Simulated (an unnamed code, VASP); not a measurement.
## One calculation of Ga2GeSe2, two programs

INCAR

```
ALGO = Normal
EDIFF = 1E-7
EDIFFG = -0.04
ENCUT = 600
GGA = PE
IBRION = 2
ISIF = 3
ISMEAR = 0
LASPH = True
LCHARG = False
LREAL = False
LWAVE = False
NELM = 80
NSW = 90
PREC = Accurate
SIGMA = 0.1
```

File KPOINTS:

```
k-points
0
Gamma
  6 6 2
```

Contents of POSCAR:

```
Ga2GeSe2
1.0
    4.1629865500      0.0000000000      0.0000000000
   -2.0814932800      3.6052521100      0.0000000000
    0.0000000000      0.0000000000      8.2525724100
Ga Ge Se
2 1 2
Direct
    0.3333333300      0.6666666700      0.5000000000
    0.6666666700      0.3333333300      0.5000000000
    0.0000000000      0.0000000000      0.5000000000
    0.0000000000      0.0000000000      0.2716630000
    0.0000000000      0.0000000000      0.7283370000
```

Input for the unnamed code:

```yaml
crystal:
  lattice:
    - [4.16298655, 0.0, 0.0]
    - [-2.08149328, 3.60525211, 0.0]
    - [0.0, 0.0, 8.25257241]
  atoms:
    - { symbol: Ga, position: [0.33333333, 0.66666667, 0.5] }
    - { symbol: Ga, position: [0.66666667, 0.33333333, 0.5] }
    - { symbol: Ge, position: [0.0, 0.0, 0.5] }
    - { symbol: Se, position: [0.0, 0.0, 0.271663] }
    - { symbol: Se, position: [0.0, 0.0, 0.728337] }
basis:
  ecutwfc: 420
kpoints:
  mp_grid: { grid: [6, 6, 2] }
hamiltonian:
  xc: pbe
scf:
  occupations: { method: gaussian, width: 0.1 }
  lower_state_search: "off"
output:
  forces: true
  stress: true
  eigenvalues: true
relax:
  adjacent_minimum: "off"
  f_tol: 0.04
  max_steps: 70
  cell: { stress_tol: 0.4 }
```

Alike in both runs: task relaxation of cell and atoms; functional PBE; k mesh 6 × 6 × 2; occupations gaussian, width 0.1 eV; no spin polarisation.

```csv
,VASP,unnamed code
version,VASP 6.6.1,unnamed code
potentials or method,"VASP PAW PBE potentials, release 64 (Ga_d, Ge_d, Se), cutoff 600 eV","scalar-relativistic, plane waves, PAW"
valence electrons in the cell,52,72
```

```csv
,VASP,unnamed code,unnamed code less VASP
"gap on the k mesh at the Fermi level, each at its own relaxed structure (eV)",none,none,-
relaxed volume (Å³/atom),31.71,31.59,-0.118
relaxed cell length with the largest relative difference (Å),4.932,4.923,-0.0098
```

A gap of «none» marks a metal or a gap that the smearing closes. VASP's potentials hold 52 valence electrons a cell and the unnamed code's 72, so a difference there can come from the potentials and not from the codes.

The k mesh is coarse, so the values compare programs but aren't converged. Noted on VASP's run: the volume moved by over 15 %.

Cost of the runs:

|  | unnamed code | VASP |
| --- | --- | --- |
| wall time | 195 s | not given |
| run on | 1 thread | 1 core |
| processor | Intel Xeon at 2.5 GHz (Skylake/Cascade Lake) | Intel Xeon Platinum 8259CL (Skylake/Cascade Lake) |
| launch command | `dft run input.yaml --threads 1 --pin off --max-ram 2560MiB --backend cpu --events-out ev --progress --plain --runs-dir out` | `mpirun -np 1 vasp_std > vasp.out` |

Each time is that of a single run on a host shared with other jobs, which can slow it. The unnamed code's time covers its whole relaxation, of 17 steps. The unnamed code was a development build.
